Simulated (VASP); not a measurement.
Here is a VASP 6.6.1 calculation.

Contents of INCAR:

```
PREC = Accurate
ENCUT = 500
EDIFF = 1E-7
ISMEAR = 1
SIGMA = 0.15
LREAL = False
LASPH = True
NELM = 120
ALGO = Normal
ISIF = 3
LWAVE = False
LCHARG = False
GGA = PE
IBRION = 2
NSW = 50
EDIFFG = -0.05
GGA_COMPAT = False
NELMIN = 4
```

File KPOINTS:

```
regular mesh
0
Gamma
  15 15 15
```

The input POSCAR:

```
Ir
1.0
    0.0000000000      1.9156000000      1.9156000000
    1.9156000000      0.0000000000      1.9156000000
    1.9156000000      1.9156000000      0.0000000000
Ir
1
Direct
    0.0000000000      0.0000000000      0.0000000000
```

Potentials or basis: VASP PAW PBE potentials, release 64 (Ir).

The run is started by

```sh
$ cat potpaw_PBE.64/Ir/POTCAR > POTCAR
$ mpirun -np 1 vasp_std > vasp.out
```

Q: Predict the relaxed volume.

A: 14.51 Å³/atom.

Q: Predict the space group after relaxing (to 0.1 Å).

A: Fm-3m (No. 225).

Final structure:
```xyz
1
Lattice="0.0000 1.9360 1.9360 1.9360 0.0000 1.9360 1.9360 1.9360 0.0000" Properties=species:S:1:pos:R:3 pbc="T T T"
Ir    0.0000    0.0000    0.0000
```

 PBE usually gives volumes a little too large and moduli too small.

The PBE cell relaxation behind this took 54 s (wall time) on one MPI rank of Intel Xeon 8259CL. The host was shared with other jobs, which can slow a run.
